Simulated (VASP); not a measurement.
# LiNbO3: single point with PBEsol

Crystal: LiNbO3.

```
Li Nb O
1.0
     2.57525    1.48682    4.62473
    -2.57525    1.48682    4.62473
     0.00000   -2.97364    4.62473
Li Nb O
2 2 6
Direct
  0.28030 0.28030 0.28030
  0.78030 0.78030 0.78030
  0.00006 0.00006 0.00006
  0.50006 0.50006 0.50006
  0.11165 0.35879 0.72087
  0.72087 0.11165 0.35879
  0.35879 0.72087 0.11165
  0.22087 0.85879 0.61165
  0.85879 0.61165 0.22087
  0.61165 0.22087 0.85879
```

| Quantity | Value |
| --- | --- |
| Program | VASP 6.6.1 |
| Task | single point |
| Functional | PBEsol |
| Potentials or basis | VASP PAW PBE potentials, release 64 (Li_sv, Nb_sv, O) |
| Cutoff | 750 eV |
| k mesh | 6 × 6 × 6 |
| Occupations | gaussian, width 0.1 eV |
| Spin | no spin polarisation |

The pressure is -1.1 GPa. The largest force is 0.160 eV/Å and the band gap on the k mesh is 3.55 eV (least direct gap 3.56 eV).

Forces in eV/Å, atoms in the order of the input:
```
Li   0.000  0.000  0.041
Li   0.000  0.000  0.041
Nb   0.000  0.000 -0.160
Nb   0.000  0.000 -0.160
O   -0.011  0.068  0.040
O   -0.053 -0.044  0.040
O    0.065 -0.024  0.040
O   -0.065 -0.024  0.040
O    0.011  0.068  0.040
O    0.053 -0.044  0.040
```

Stress tensor (GPa, compression positive):
```
-0.93  0.00  0.00
 0.00 -0.93  0.00
 0.00  0.00 -1.39
```

Levels at points of the mesh, in eV from the valence-band top:
| k point | band 31 | band 32 | band 33 | band 34 | band 35 | band 36 | band 37 | band 38 |
| --- | --- | --- | --- | --- | --- | --- | --- | --- |
| (0.00, 0.00, 0.00) | -0.68 | -0.49 | -0.01 | -0.01 | 3.55 | 3.55 | 4.01 | 5.17 |
| (0.50, 0.00, 0.00) | -0.30 | -0.30 | -0.22 | -0.22 | 3.89 | 3.89 | 4.71 | 4.71 |
| (0.50, 0.50, 0.00) | -0.72 | -0.67 | -0.49 | -0.20 | 3.64 | 4.13 | 4.62 | 4.64 |
| (0.50, 0.50, 0.50) | -0.32 | -0.32 | -0.32 | -0.32 | 4.63 | 4.63 | 4.84 | 4.84 |

Run time: 9.5 min on 1 thread of Oxide Virtual Turin-like Processor, with other jobs on the host, peak memory 0.42 GiB.

Caveat: the PAW data sets were made with another functional, which shifts forces and pressure a little. A k mesh can miss the band edges.
